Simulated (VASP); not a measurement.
# GaN (P6_3mc) in VASP: single point with PBE

Aim: the single point of GaN with PBE.

Everything below comes from runs of VASP 6.6.1. Logs are shortened: lines on timing, memory, paths and dates and some standing lists are left out, and cuts for length are marked.

**1. The cell of the first run**

The structure is hexagonal, space group P6_3mc (No. 186). The conventional cell has a = 3.218 Å, b = 3.218 Å, c = 5.243 Å, α = 90.00°, β = 90.00°, γ = 120.00°. Within 2.6 Å of Ga (site symmetry 3m) lie 4 N at 1.97 to 1.98 Å. N (site symmetry 3m) has 4 Ga at 1.97 to 1.98 Å within 2.6 Å.

**2. Single point, PBE**

Contents of INCAR:

```
PREC = Accurate ; ENCUT = 520
EDIFF = 1E-6 ; ISMEAR = 0
SIGMA = 0.02 ; LREAL = F
LASPH = T ; NELM = 80
ALGO = Normal ; ISIF = 2
LWAVE = F ; LCHARG = T
GGA = PE ; LELF = T
LVHAR = T ; NBANDS = 26
```

Contents of KPOINTS:

```
Automatic mesh
0
Gamma
  12 12 6
```

Contents of POSCAR:

```
GaN
1.0
    3.2183708025      0.0000000000      0.0000000000
   -1.6091854013      2.7871908738      0.0000000000
    0.0000000000      0.0000000000      5.2431683713
Ga N
2 2
Direct
    0.6666666667      0.3333333333      0.4991348582
    0.3333333333      0.6666666667      0.9991348582
    0.6666666667      0.3333333333      0.8758651418
    0.3333333333      0.6666666667      0.3758651418
```

Potentials or basis: VASP PAW PBE potentials, release 64 (Ga_d, N).

The run is started by

```console
cat potpaw_PBE.64/Ga_d/POTCAR potpaw_PBE.64/N/POTCAR > POTCAR
mpirun -np 1 vasp_std > vasp.out
```

OUTCAR:

```text
PREC = Accurate
   ENCUT = 520
   EDIFF = 1E-6
   ISMEAR = 0
   LREAL = F
   LASPH = T
   NELM = 80
   ISIF = 2
   GGA = PE

 ion  position               nearest neighbor table
   1  0.667  0.333  0.499-   4 1.97   4 1.97   4 1.97   3 1.98
   2  0.333  0.667  0.999-   3 1.97   3 1.97   3 1.97   4 1.98
   3  0.667  0.333  0.876-   2 1.97   2 1.97   2 1.97   1 1.98
   4  0.333  0.667  0.376-   1 1.97   1 1.97   1 1.97   2 1.98

  LATTYP: Found a hexagonal cell.
 ALAT       =     3.2183708025
 C/A-ratio  =     1.6291374404

  Lattice vectors:

 A1 = (   3.2183708025,   0.0000000000,   0.0000000000)
 A2 = (  -1.6091854013,   2.7871908738,   0.0000000000)
 A3 = (   0.0000000000,   0.0000000000,   5.2431683713)

Analysis of symmetry for initial positions (statically):
=====================================================================
 Subroutine PRICEL returns:
 Original cell was already a primitive cell.

 Routine SETGRP: Setting up the symmetry group for a
 hexagonal supercell.

 Subroutine GETGRP returns: Found 12 space group operations
 (whereof  6 operations were pure point group operations)
 out of a pool of 24 trial point group operations.

The static configuration has the point symmetry C_3v.
 The point group associated with its full space group is C_6v.

Analysis of symmetry for dynamics (positions and initial velocities):
=====================================================================
 Subroutine PRICEL returns:
 Original cell was already a primitive cell.

 Routine SETGRP: Setting up the symmetry group for a
 hexagonal supercell.

 Subroutine GETGRP returns: Found 12 space group operations
 (whereof  6 operations were pure point group operations)
 out of a pool of 24 trial point group operations.

The dynamic configuration has the point symmetry C_3v.
 The point group associated with its full space group is C_6v.

 Subroutine INISYM returns: Found 12 space group operations
 (whereof  6 operations are pure point group operations),
 and found     1 'primitive' translations

----------------------------------------------------------------------------------------

                                     Primitive cell

  volume of cell :      47.0323

  direct lattice vectors                    reciprocal lattice vectors
     3.218370802  0.000000000  0.000000000     0.310716217  0.179392091  0.000000000
    -1.609185401  2.787190874  0.000000000     0.000000000  0.358784183  0.000000000
[... 83 lines left out ...]
   ISPIN  =      1    spin polarized calculation?
   LNONCOLLINEAR =      F non collinear calculations
   LSORBIT =      F    spin-orbit coupling
   LASPH  =      T    aspherical Exc in radial PAW
   ENCUT  =  520.0 eV  38.22 Ry    6.18 a.u.   5.98  5.98  9.75*2*pi/ulx,y,z
   NELM   =     80;   NELMIN=  2; NELMDL= -5     # of ELM steps
   EDIFF  = 0.1E-05   stopping-criterion for ELM
   LREAL  =      F    real-space projection
   EDIFFG = 0.1E-04   stopping-criterion for IOM
   NSW    =      0    number of steps for IOM
   IBRION =     -1    ionic relax: 0-MD 1-quasi-New 2-CG
   NFREE  =      0    steps in history (QN), initial steepest desc. (CG)
   ISIF   =      2    stress and relaxation
   ISYM   =      2    0-nonsym 1-usesym 2-fastsym
   POTIM  = 0.5000    time-step for ionic-motion
   TEBEG  =    0.0;   TEEND  =   0.0 temperature during run
   PSTRESS=    0.0 pullay stress
   NELECT =      36.0000    total number of electrons
   NUPDOWN=      -1.0000    fix difference up-down
   EMIN   =  10.00;   EMAX   =-10.00  energy-range for DOS
   EFERMI =   0.00;   METHOD = LEGACY
   ISMEAR =     0;   SIGMA  =   0.02  broadening in eV -4-tet -1-fermi 0-gaus
   EFERMI_NEDOS =   21; number of points for ismear=-14 and -15
   IALGO  =     38    algorithm
   IMIX   =      4    mixing-type and parameters
     AMIX     =   0.40;   BMIX     =  1.00
     AMIX_MAG =   1.60;   BMIX_MAG =  1.00
  volume/ion in A,a.u.               =      11.76        79.35
  Fermi-wavevector in a.u.,A,eV,Ry     =   1.497534  2.829930 30.512551  2.242609
  Thomas-Fermi vector in A             =   2.609410
   LORBIT       =      0    0 simple, 1 ext, 2 COOP (PROOUT), +10 PAW based schemes
   GGA     = PE    functional components
   LHFCALC =     F    Hartree Fock is set to
   AEXX    =    0.0000 exact exchange contribution
   IVDW    =     0    specifies the selected vdW correction
   LEPSILON=     F    determine dielectric tensor
   LRPA    =     F    only Hartree local field effects (RPA)
 non-spin polarized calculation
 Gauss-broadening in eV      SIGMA  =   0.02
  energy-cutoff  :      520.00
  volume of cell :       47.03
 maximum number of plane-waves:      1290
 NGX is ok and might be reduce to    24
   NGX = 11   NGY = 11   NGZ = 19

 number of electron      35.9999957 magnetization

 Free energy of the ion-electron system (eV)
  ---------------------------------------------------
  ext. energy  EPLUGINS =         0.00000000
  ---------------------------------------------------
  free energy    TOTEN  =       -24.32786859 eV

  energy without entropy =      -24.32786859  energy(sigma->0) =      -24.32786859

 E-fermi :   5.1653     XC(G=0): -11.5151

 val. band max:        5.0086714321   @ k =   0.0000   0.0000   0.0000
 cond. band min:       6.7245690981   @ k =   0.0000   0.0000   0.0000
 fundamental gap:      1.7158976661
 Fermi energy:         5.1652696460

 k-point     1 :       0.0000    0.0000    0.0000
  band No.  band energies     occupation
      1     -10.7266      2.00000
      2      -9.9034      2.00000
      3      -8.4117      2.00000
      4      -8.3974      2.00000
      5      -8.3974      2.00000
      6      -8.3416      2.00000
[... 685 lines left out ...]
     25      16.1692      0.00000
     26      17.8813      0.00000

 [... further k-points ...]
[... 5 lines left out ...]
  --------------------------------------------------------------------------------------
  -------------------------------------------------------------------------------------
  Total        0.0361511      0.0361511      0.0455544     -0.0000000      0.0000000      0.0000000
  in kB        1.2315025      1.2315025      1.5518300     -0.0000000      0.0000000      0.0000000
  external PRESSURE =       1.3382783 kB  Pullay stress =       0.0000000 kB

 VOLUME and BASIS-vectors are now :
 -----------------------------------------------------------------------------
  energy-cutoff  :      520.00
  volume of cell :       47.03
      direct lattice vectors                 reciprocal lattice vectors
     3.218370802  0.000000000  0.000000000     0.310716217  0.179392091  0.000000000
    -1.609185401  2.787190874  0.000000000     0.000000000  0.358784183  0.000000000
     0.000000000  0.000000000  5.243168371     0.000000000  0.000000000  0.190724373

 POSITION                                       TOTAL-FORCE (eV/Angst)
 -----------------------------------------------------------------------------------
      1.60919      0.92906      2.61705         0.000000     -0.000000     -0.000119
     -0.00000      1.85813      5.23863        -0.000000      0.000000     -0.000119
      1.60919      0.92906      4.59231        -0.000000      0.000000      0.000119
     -0.00000      1.85813      1.97072         0.000000      0.000000      0.000119
 -----------------------------------------------------------------------------------
    total drift:                               -0.000001     -0.000001     -0.001211

  FREE ENERGIE OF THE ION-ELECTRON SYSTEM (eV)
  ---------------------------------------------------
  free  energy   TOTEN  =       -24.3278685898 eV

  energy  without entropy=      -24.3278685898  energy(sigma->0) =      -24.32786859
```

It took 2.2 min on 1 thread of AMD EPYC 7R43 (Zen 3), shared host; peak memory 0.17 GiB.

What came out:

| Item | Value |
| --- | --- |
| Free energy | -24.3279 eV |
| Pressure | 0.1 GPa |
| Band gap on the k mesh | 1.72 eV, direct |
